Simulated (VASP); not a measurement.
Wanted: the native input for a VASP 6.6.1 run.

```yaml
Task: single point
Functional: PBEsol
Potentials_or_basis: VASP PAW PBE potentials, release 64 (Ag, Cl)
Cutoff: 500 eV
k_mesh: 4 × 4 × 4
Occupations: gaussian, width 0.01 eV
Spin: no spin polarisation
Dipole_correction: no
Further_INCAR_settings: ALGO = Normal; EDIFF = 1e-06; NBANDS = 16
```

The structure of AgCl (Chlorargyrite) lies in POSCAR:

```
AgCl
1.0
    0.0000000000      2.7731725637      2.7731725637
    2.7731725637      0.0000000000      2.7731725637
    2.7731725637      2.7731725637      0.0000000000
Ag Cl
1 1
Direct
    0.0000000000      0.0000000000      0.0000000000
    0.5000000000      0.5000000000      0.5000000000
```

One way to write it, as run:

INCAR

```
PREC     = Accurate       # precision mode
ENCUT    = 500            # plane-wave cutoff, eV
EDIFF    = 1E-6           # SCF threshold, eV
ISMEAR   = 0              # smearing method
SIGMA    = 0.01           # smearing width, eV
LREAL    = F              # projectors in reciprocal space
LASPH    = T              # aspherical terms in the spheres
NELM     = 120            # most SCF steps
ALGO     = Normal         # electronic algorithm
ISIF     = 2              # what is computed and relaxed
LWAVE    = F              # write WAVECAR
LCHARG   = F              # write CHGCAR
GGA      = PS             # functional
NBANDS   = 16             # bands
GGA_COMPAT= F
```

KPOINTS

```
Automatic mesh
0
Gamma
  4 4 4
```

Potentials or basis: VASP PAW PBE potentials, release 64 (Ag, Cl).

Run with:

```sh
$ cat potpaw_PBE.64/Ag/POTCAR potpaw_PBE.64/Cl/POTCAR > POTCAR
$ mpirun -np 1 vasp_std > vasp.out
```

It gave:

```
Pressure               : -2.6 GPa
Band gap on the k mesh : 0.73 eV, indirect (least direct gap 3.05 eV)
```

Caveat: the k points lie up to 0.49 Å⁻¹ apart; the PAW data sets were made with another functional, which shifts forces and pressure a little.

Wall time 4.1 s on 1 thread of Intel(R) Xeon(R) 6975P-C (Granite Rapids), with other jobs on the host, peak memory 0.16 GiB.
